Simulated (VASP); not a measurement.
A run of VASP 6.6.1 is set up as follows.

File INCAR:

```
SYSTEM = As
PREC = Accurate
ENCUT = 400
EDIFF = 1E-6
ISMEAR = 0
SIGMA = 0.02
LREAL = .FALSE.
LASPH = .TRUE.
NELM = 120
ALGO = Normal
ISIF = 2
LWAVE = .FALSE.
LCHARG = .FALSE.
LDIPOL = .TRUE.
IDIPOL = 3
DIPOL = 0.5 0.5 0.429
GGA = PE
NBANDS = 12
GGA_COMPAT = .FALSE.
NELMDL = -8
```

Contents of KPOINTS:

```
Automatic mesh
0
G
  12 12 1
  0 0 0
```

POSCAR

```
As
1.0
    3.6415647661      0.0000000000      0.0000000000
   -1.8207823830      3.1536875969      0.0000000000
    0.0000000000      0.0000000000     26.5821769978
As
2
Direct
    0.3333333333      0.6666666667      0.4025379030
    0.6666666667      0.3333333333      0.4545091705
```

Potentials or basis: VASP PAW PBE potentials, release 64 (As).

The run is started by

```console
$ cat potpaw_PBE.64/As/POTCAR > POTCAR
$ mpirun -np 1 vasp_std > vasp.out
```

Q: Estimate the largest force.

A: 0.080 eV/Å.

Q: Estimate the band gap on the k mesh.

A: 1.73 eV (least direct gap 1.86 eV).

Forces on the atoms (eV/Å):
```
As   0.000  0.000 -0.080
As   0.000  0.000  0.080
```

The PBE single point behind this (2 atoms in its input) took 84 s of wall time on one MPI rank of Intel Xeon 8481C. The host was shared with other jobs.
